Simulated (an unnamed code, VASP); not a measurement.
# Te2Pb3Se in VASP and in the unnamed code

The input INCAR:

```
  ALGO = Normal
  EDIFF = 1E-6
  ENCUT = 520
  GGA = PE
  ISIF = 2
  ISMEAR = 0
  LASPH = True
  LCHARG = False
  LREAL = False
  LWAVE = False
  NBANDS = 72
  NELM = 100
  PREC = Accurate
  SIGMA = 0.1
```

Contents of KPOINTS:

```
k-points
0
Gamma
  4 2 2
```

Contents of POSCAR:

```
Te2Pb3Se
1.0
    2.2801279445     -3.9492974476      0.0000000000
   -6.8403838335     -3.9492974476      0.0000000000
    0.0000000000      0.0000000000    -11.1720650825
Te Pb Se
4 6 2
Direct
    0.5000000000      0.8333333333      0.3266168865
    0.0000000000      0.3333333333      0.3266168865
    1.0000000000      0.6666666667      0.6733831135
    0.5000000000      0.1666666667      0.6733831135
    1.0000000000      0.6666666667      0.1526730142
    0.5000000000      0.1666666667      0.1526730142
    1.0000000000      1.0000000000      0.5000000000
    0.5000000000      0.5000000000      0.5000000000
    0.5000000000      0.8333333333      0.8473269858
    0.0000000000      0.3333333333      0.8473269858
    0.0000000000      1.0000000000      0.0000000000
    0.5000000000      0.5000000000      0.0000000000
```

Input for the unnamed code:

```yaml
crystal:
  lattice:
    - [2.2801279445, -3.9492974476, 0.0]
    - [-6.8403838335, -3.9492974476, 0.0]
    - [0.0, 0.0, -11.1720650825]
  atoms:
    - { symbol: Te, position: [0.5, 0.8333333333, 0.3266168865] }
    - { symbol: Te, position: [0.0, 0.3333333333, 0.3266168865] }
    - { symbol: Te, position: [1.0, 0.6666666667, 0.6733831135] }
    - { symbol: Te, position: [0.5, 0.1666666667, 0.6733831135] }
    - { symbol: Pb, position: [1.0, 0.6666666667, 0.1526730142] }
    - { symbol: Pb, position: [0.5, 0.1666666667, 0.1526730142] }
    - { symbol: Pb, position: [1.0, 1.0, 0.5] }
    - { symbol: Pb, position: [0.5, 0.5, 0.5] }
    - { symbol: Pb, position: [0.5, 0.8333333333, 0.8473269858] }
    - { symbol: Pb, position: [0.0, 0.3333333333, 0.8473269858] }
    - { symbol: Se, position: [0.0, 1.0, 0.0] }
    - { symbol: Se, position: [0.5, 0.5, 0.0] }
basis:
  ecutwfc: 420
kpoints:
  mp_grid: { grid: [4, 2, 2] }
hamiltonian:
  xc: pbe
scf:
  occupations: { method: gaussian, width: 0.1 }
  lower_state_search: "off"
output:
  forces: true
  stress: true
  eigenvalues: true
```

Alike in both runs: task single point; functional PBE; k mesh 4 × 2 × 2; occupations gaussian, width 0.1 eV; no spin polarisation.

```csv
,VASP,unnamed code
version,VASP 6.6.1,unnamed code
potentials or method,"VASP PAW PBE potentials, release 64 (Te, Pb_d, Se)","scalar-relativistic, plane waves, PAW"
plane-wave cutoff (eV),520,420
valence electrons in the cell,120,180
```

The unnamed code gave:

* gap on the k mesh at the Fermi level (eV): 0.68
* least direct gap on the mesh (eV): 0.68
* pressure (GPa): 0.1
* traceless stress, the component that is largest in VASP (GPa): 0.11
* rms of the force components (eV/Å): 0.006

Estimate VASP's values.

gap on the k mesh at the Fermi level (eV): 0.69; least direct gap on the mesh (eV): 0.69; pressure (GPa): 0.1; traceless stress, the component that is largest in VASP (GPa): 0.11; rms of the force components (eV/Å): 0.006.

Atom by atom the forces differ by 0.001 eV/Å (rms over components). VASP's potentials hold 120 valence electrons a cell and the unnamed code's 180, so a difference there can come from the potentials and not from the codes.

Neither program's run includes spin-orbit coupling.

How long it took:

- unnamed code: 12 s of wall time on 1 thread of an AMD EPYC 9R45 (Zen 5), started by `dft run input.yaml --threads 1 --pin off --max-ram 2560MiB --backend cpu --events-out ev --progress --plain --runs-dir out`.

Each run was timed once on a shared host, so it is rough. A time includes anything else that the run computed. The unnamed code was a development build. These times show the scale of the cost.
